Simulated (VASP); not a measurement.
# Y in VASP: single point with PBE

Aim: the single point of Y with PBE.

All numbers are computed with VASP 6.6.1; they aren't measurements. Logs are shortened: lines on timing, memory, paths and dates and some standing lists are left out, and cuts for length are marked.

### 1 The cell of the first run

The cell holds a sublattice, 1 atom: a = 4.686 Å, b = 6.426 Å, c = 6.426 Å, α = 82.12°, β = 68.62°, γ = 68.62°.

### 2 Single point, PBE, collinear spin

The input, INCAR:

```
SYSTEM = Y
  ALGO = Normal
  EDIFF = 1E-6
  ENCUT = 400
  GGA = PE
  GGA_COMPAT = .False.
  ISIF = 2
  ISMEAR = 0
  ISPIN = 2
  LASPH = .True.
  LCHARG = .False.
  LMAXMIX = 4
  LORBIT = 11
  LREAL = .False.
  LWAVE = .False.
  MAGMOM = -0.23
  NBANDS = 16
  NELM = 200
  PREC = Accurate
  SIGMA = 0.1
```

The input, KPOINTS:

```
k-points
0
Gamma
  8 8 8
  0 0 0
```

The input, POSCAR:

```
Y
1.0
   -4.6859650000      0.0000000000      0.0000000000
   -2.3429825000     -4.2209080000      4.2416620000
   -2.3429825000      4.2209080000      4.2416620000
Y
1
Direct
    0.0051210000      0.9948790000      0.9948790000
```

Potentials or basis: VASP PAW PBE potentials, release 64 (Y_sv).

Command:

```bash
$ cat potpaw_PBE.64/Y_sv/POTCAR > POTCAR
$ mpirun -np 1 vasp_std > vasp.out
```

OUTCAR:

```text
SYSTEM = Y
   EDIFF = 1E-6
   ENCUT = 400
   GGA = PE
   ISIF = 2
   ISMEAR = 0
   ISPIN = 2
   LASPH = .True.
   LORBIT = 11
   LREAL = .False.
   NELM = 200
   PREC = Accurate

 ion  position               nearest neighbor table
   1  0.005  0.995  0.995-

  LATTYP: Found a body centered orthorhombic cell.
 ALAT       =     4.6859650000
 B/A-ratio  =     1.8015106814
 C/A-ratio  =     1.8103686220

  Lattice vectors:

 A1 = (   2.3429825000,   4.2209080000,  -4.2416620000)
 A2 = (  -2.3429825000,  -4.2209080000,  -4.2416620000)
 A3 = (  -2.3429825000,   4.2209080000,   4.2416620000)

Analysis of symmetry for initial positions (statically):
=====================================================================
 Subroutine PRICEL returns:
 Original cell was already a primitive cell.

 Routine SETGRP: Setting up the symmetry group for a
 body centered orthorhombic supercell.

 Subroutine GETGRP returns: Found  8 space group operations
 (whereof  4 operations were pure point group operations)
 out of a pool of  8 trial point group operations.

The static configuration has the point symmetry C_2v.
 The point group associated with its full space group is D_2h.

Analysis of symmetry for dynamics (positions and initial velocities):
=====================================================================
 Subroutine PRICEL returns:
 Original cell was already a primitive cell.

 Routine SETGRP: Setting up the symmetry group for a
 body centered orthorhombic supercell.

 Subroutine GETGRP returns: Found  8 space group operations
 (whereof  4 operations were pure point group operations)
 out of a pool of  8 trial point group operations.

The dynamic configuration has the point symmetry C_2v.
 The point group associated with its full space group is D_2h.

Analysis of structural, dynamic, and magnetic symmetry:
=====================================================================
 Subroutine PRICEL returns:
 Original cell was already a primitive cell.

 Routine SETGRP: Setting up the symmetry group for a
 body centered orthorhombic supercell.

 Subroutine GETGRP returns: Found  8 space group operations
 (whereof  4 operations were pure point group operations)
 out of a pool of  8 trial point group operations.

The overall configuration has the point symmetry C_2v.
 The point group associated with its full space group is D_2h.

 Subroutine INISYM returns: Found  8 space group operations
 (whereof  4 operations are pure point group operations),
 and found     1 'primitive' translations

----------------------------------------------------------------------------------------

                                     Primitive cell

  volume of cell :     167.7919

  direct lattice vectors                    reciprocal lattice vectors
    -4.685965000  0.000000000  0.000000000    -0.213403216  0.000000000 -0.117878322
    -2.342982500 -4.220908000  4.241662000     0.000000000 -0.118457924  0.117878322
    -2.342982500  4.220908000  4.241662000     0.000000000  0.118457924  0.117878322

  length of vectors
     4.685965000  6.426299702  6.426299702     0.243795470  0.167115465  0.167115465

  position of ions in fractional coordinates (direct lattice)
     0.005121000  0.994879000  0.994879000

  ion indices of the primitive-cell ions
   primitive index   ion index
                 1           1

----------------------------------------------------------------------------------------

 KPOINTS: k-points

Automatic generation of k-mesh.
 Grid dimensions read from file:
 generate k-points for:    8    8    8

 Generating k-lattice:

  Cartesian coordinates                     Fractional coordinates (reciprocal lattice)
    -0.026675402  0.000000000 -0.014734790     0.125000000  0.000000000  0.000000000
     0.000000000 -0.014807241  0.014734790     0.000000000  0.125000000  0.000000000
     0.000000000  0.014807241  0.014734790     0.000000000  0.000000000  0.125000000

  Length of vectors
     0.030474434  0.020889433  0.020889433

  Shift w.r.t. Gamma in fractional coordinates (k-lattice)
     0.000000000  0.000000000  0.000000000

 Subroutine IBZKPT returns following result:
 ===========================================

 Found     95 irreducible k-points:

 Following reciprocal coordinates:
            Coordinates               Weight
  0.000000  0.000000  0.000000      1.000000
  0.125000  0.000000  0.000000      4.000000
  0.250000  0.000000  0.000000      4.000000
  0.375000  0.000000  0.000000      4.000000
  0.500000  0.000000  0.000000      2.000000
  0.000000  0.125000  0.000000      4.000000
[... 16 lines left out ...]
  0.125000  0.375000  0.000000      8.000000
  0.250000  0.375000  0.000000      8.000000
 [... further k-points ...]
   k-points           NKPTS =     95   k-points in BZ     NKDIM =     95   number of bands    NBANDS=     16
   number of dos      NEDOS =    301   number of ions     NIONS =      1
   total plane-waves  NPLWV =  56448
   dimension x,y,z NGX =    32 NGY =   42 NGZ =   42
   dimension x,y,z NGXF=    64 NGYF=   84 NGZF=   84
   ions per type =               1
   NGX,Y,Z   is equivalent  to a cutoff of  11.35, 10.87, 10.87 a.u.
   NGXF,Y,Z  is equivalent  to a cutoff of  22.71, 21.73, 21.73 a.u.
 SYSTEM =  Y
   PREC   = accura    normal or accurate (medium, high low for compatibility)
   ISTART =      0    job   : 0-new  1-cont  2-samecut
   ICHARG =      2    charge: 1-file 2-atom 10-const
   ISPIN  =      2    spin polarized calculation?
   LNONCOLLINEAR =      F non collinear calculations
   LSORBIT =      F    spin-orbit coupling
   LASPH  =      T    aspherical Exc in radial PAW
   ENCUT  =  400.0 eV  29.40 Ry    5.42 a.u.   7.64 10.48 10.48*2*pi/ulx,y,z
   NELM   =    200;   NELMIN=  2; NELMDL= -5     # of ELM steps
   EDIFF  = 0.1E-05   stopping-criterion for ELM
   LREAL  =      F    real-space projection
   EDIFFG = 0.1E-04   stopping-criterion for IOM
   NSW    =      0    number of steps for IOM
   IBRION =     -1    ionic relax: 0-MD 1-quasi-New 2-CG
   NFREE  =      0    steps in history (QN), initial steepest desc. (CG)
   ISIF   =      2    stress and relaxation
   ISYM   =      2    0-nonsym 1-usesym 2-fastsym
   POTIM  = 0.5000    time-step for ionic-motion
   TEBEG  =    0.0;   TEEND  =   0.0 temperature during run
   PSTRESS=    0.0 pullay stress
   NELECT =      11.0000    total number of electrons
   NUPDOWN=      -1.0000    fix difference up-down
   EMIN   =  10.00;   EMAX   =-10.00  energy-range for DOS
   EFERMI =   0.00;   METHOD = LEGACY
   ISMEAR =     0;   SIGMA  =   0.10  broadening in eV -4-tet -1-fermi 0-gaus
   EFERMI_NEDOS =   21; number of points for ismear=-14 and -15
   IALGO  =     38    algorithm
   IMIX   =      4    mixing-type and parameters
     AMIX     =   0.40;   BMIX     =  1.00
     AMIX_MAG =   1.60;   BMIX_MAG =  1.00
  volume/ion in A,a.u.               =     167.79      1132.32
  Fermi-wavevector in a.u.,A,eV,Ry     =   0.660109  1.247424  5.928649  0.435743
  Thomas-Fermi vector in A             =   1.732454
   LORBIT       =     11    0 simple, 1 ext, 2 COOP (PROOUT), +10 PAW based schemes
   GGA     = PE    functional components
   LHFCALC =     F    Hartree Fock is set to
   AEXX    =    0.0000 exact exchange contribution
   IVDW    =     0    specifies the selected vdW correction
   LEPSILON=     F    determine dielectric tensor
   LRPA    =     F    only Hartree local field effects (RPA)
 spin polarized calculation
 Gauss-broadening in eV      SIGMA  =   0.10
  energy-cutoff  :      400.00
  volume of cell :      167.79
 maximum number of plane-waves:      3075
   NGX = 15   NGY = 21   NGZ = 21

 number of electron      11.0000000 magnetization      -1.0433139

 Free energy of the ion-electron system (eV)
  ---------------------------------------------------
  ext. energy  EPLUGINS =         0.00000000
  ---------------------------------------------------
  free energy    TOTEN  =        -2.74879382 eV

  energy without entropy =       -2.72104767  energy(sigma->0) =       -2.73492075

 E-fermi :  -1.4133     XC(G=0):  -4.3322

 val. band max:       -1.4158020961   @ k =   0.2500   0.2500   0.0000
 cond. band min:      -1.4089658816   @ k =   0.5000  -0.3750   0.1250
 fundamental gap:      0.0068362145
 Fermi energy:        -1.4133414583

 spin component 1

 k-point     1 :       0.0000    0.0000    0.0000
  band No.  band energies     occupation
      1     -46.2836      1.00000
      2     -26.1759      1.00000
      3     -26.1755      1.00000
      4     -26.0452      1.00000
      5      -3.3805      1.00000
      6      -0.9409      0.00000
[... 8 lines left out ...]
     15       4.8921      0.00000
     16       6.0402      0.00000
[... 419 lines left out ...]
 k-point    24 :       0.2500    0.3750    0.0000
  band No.  band energies     occupation
      1     -46.2834      1.00000
      2     -26.1754      1.00000
      3     -26.1750      1.00000
      4     -26.0517      1.00000
      5      -2.6358      1.00000
      6      -0.9071      0.00000
[... 8 lines left out ...]
     15       4.4961      0.00000
     16       4.7338      0.00000

 [... further k-points ...]

 spin component 2

 k-point     1 :       0.0000    0.0000    0.0000
  band No.  band energies     occupation
      1     -46.6235      1.00000
      2     -26.5825      1.00000
      3     -26.5822      1.00000
      4     -26.4705      1.00000
      5      -3.6939      1.00000
      6      -1.7142      0.99999
[... 8 lines left out ...]
     15       4.7185      0.00000
     16       5.7444      0.00000
[... 419 lines left out ...]
 k-point    24 :       0.2500    0.3750    0.0000
  band No.  band energies     occupation
      1     -46.6233      1.00000
      2     -26.5821      1.00000
      3     -26.5818      1.00000
      4     -26.4771      1.00000
      5      -2.9659      1.00000
      6      -1.4802      0.82792
[... 8 lines left out ...]
     15       4.3408      0.00000
     16       4.4408      0.00000

 [... further k-points ...]

------------------------ aborting loop because EDIFF is reached ----------------------------------------

  FORCE on cell =-STRESS in cart. coord.  units (eV):
  Direction    XX          YY          ZZ          XY          YZ          ZX
  --------------------------------------------------------------------------------------
  -------------------------------------------------------------------------------------
  Total       -2.1609105     -0.7416178     -0.7474091      0.0000000      0.0000000      0.0000000
  in kB      -20.6336654     -7.0814102     -7.1367093      0.0000000      0.0000000      0.0000000
  external PRESSURE =     -11.6172616 kB  Pullay stress =       0.0000000 kB

 VOLUME and BASIS-vectors are now :
 -----------------------------------------------------------------------------
  energy-cutoff  :      400.00
  volume of cell :      167.79
      direct lattice vectors                 reciprocal lattice vectors
    -4.685965000  0.000000000  0.000000000    -0.213403216  0.000000000 -0.117878322
    -2.342982500 -4.220908000  4.241662000     0.000000000 -0.118457924  0.117878322
    -2.342982500  4.220908000  4.241662000     0.000000000  0.118457924  0.117878322

 POSITION                                       TOTAL-FORCE (eV/Angst)
 -----------------------------------------------------------------------------------
     -4.68597      0.00000      8.43988         0.000000      0.000000      0.000000
 -----------------------------------------------------------------------------------
    total drift:                               -0.000001      0.000000     -0.000006

  FREE ENERGIE OF THE ION-ELECTRON SYSTEM (eV)
  ---------------------------------------------------
  free  energy   TOTEN  =        -2.7487938218 eV

  energy  without entropy=       -2.7210476713  energy(sigma->0) =       -2.73492075

 total charge

# of ion       s       p       d       f       tot
--------------------------------------------------
    1        2.382   5.912   0.656   0.001   8.951

 magnetization (x)

# of ion       s       p       d       f       tot
--------------------------------------------------
    1       -0.022  -0.017  -0.595  -0.000  -0.635
```

Run time: 5.5 min. Hardware: 1 thread of Intel Xeon Platinum 8375C at 2.90GHz (Ice Lake), shared host; peak memory 0.46 GiB.

What came out:

| Item | Value |
| --- | --- |
| Free energy | -2.7488 eV |
| Pressure | -1.2 GPa |
| Net moment | -1.04 μB per cell |
| Site moments | Y -0.64 μB |
| Valence electrons inside the program's atomic spheres | Y 8.95 |

Levels at points of the mesh, in eV from the Fermi level:
Spin up:
| k point | band 3 | band 4 | band 5 | band 6 | band 7 | band 8 |
| --- | --- | --- | --- | --- | --- | --- |
| (0.00, 0.00, 0.00) | -24.76 | -24.63 | -1.97 | 0.47 | 0.61 | 0.86 |
| (0.50, 0.00, 0.00) | -24.76 | -24.64 | -0.13 | 0.34 | 0.55 | 0.65 |
| (0.00, 0.50, 0.00) | -24.76 | -24.63 | -1.57 | 0.44 | 0.55 | 0.73 |
| (0.50, 0.50, 0.00) | -24.76 | -24.64 | -0.13 | 0.34 | 0.54 | 0.65 |
| (0.00, 0.50, 0.50) | -24.76 | -24.63 | -1.20 | 0.43 | 0.87 | 0.92 |
Spin down:
```tsv
k point	band 2	band 3	band 4	band 5	band 6	band 7	band 8	band 9	band 10	band 11
(0.00, 0.00, 0.00)	-25.17	-25.17	-25.06	-2.28	-0.30	-0.22	0.52	0.89	0.89	2.34
(0.50, 0.00, 0.00)	-25.17	-25.17	-25.07	-0.65	0.00	0.28	0.34	0.47	0.51	1.30
(0.00, 0.50, 0.00)	-25.17	-25.17	-25.06	-1.90	-0.26	0.16	0.17	0.40	0.88	0.97
(0.50, 0.50, 0.00)	-25.17	-25.17	-25.07	-0.64	-0.01	0.28	0.35	0.48	0.51	1.30
(0.00, 0.50, 0.50)	-25.17	-25.17	-25.06	-1.52	0.02	0.13	0.26	0.59	0.60	0.96
```
